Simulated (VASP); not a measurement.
Runs of VASP 6.6.1 on Cu. The structure is that of space group P6_3/mmc (No. 194), or close to it. The cells are those of the table. This isn't the form of Cu at room conditions, which is fcc.

| task | cell | k mesh | cutoff (eV) | gap on the mesh (eV) | pressure (GPa) |
| --- | --- | --- | --- | --- | --- |
| single point | a = 2.556, b = 2.556, c = 4.174 Å, angles 90.0, 90.0, 120.0°, 2 atoms | 12 × 12 × 4 | 600 | none | 2.5 |
| single point | a = 2.568, b = 2.568, c = 4.193 Å, angles 90.0, 90.0, 120.0°, 2 atoms | 18 × 18 × 10 | 520 | none | (a) |
| single point | a = 2.568, b = 2.568, c = 4.193 Å, angles 90.0, 90.0, 120.0°, 2 atoms | 30 × 30 × 20 | 600 | none | 0.8 |
| relaxation of cell and atoms | relaxed from a = 2.556, b = 2.556, c = 4.174 Å, angles 90.0, 90.0, 120.0°, 2 atoms | 18 × 18 × 10 | 600 | none | 0.0 |

Alike in all rows: level PBE; potentials or basis VASP PAW PBE potentials, release 64 (Cu); no spin polarisation; smearing gaussian 0.1 eV.

Fill in the values left out.

(a) 1.3.

Caveats: some runs use coarse meshes.

A gap of «none» marks levels without a gap at the run's occupations.

Wall time of the runs with 2 atoms in the input: PBE single point (3 runs), 34 s to 8.1 min each; PBE cell relaxation, 2.2 min. They ran on one MPI rank of Intel Xeon 6975P-C (Granite Rapids) or virtual AMD Turin. Launch command: `mpirun -np 1 vasp_std > vasp.out`. This isn't a like-for-like benchmark. The hosts were shared with other jobs, which can slow a run.
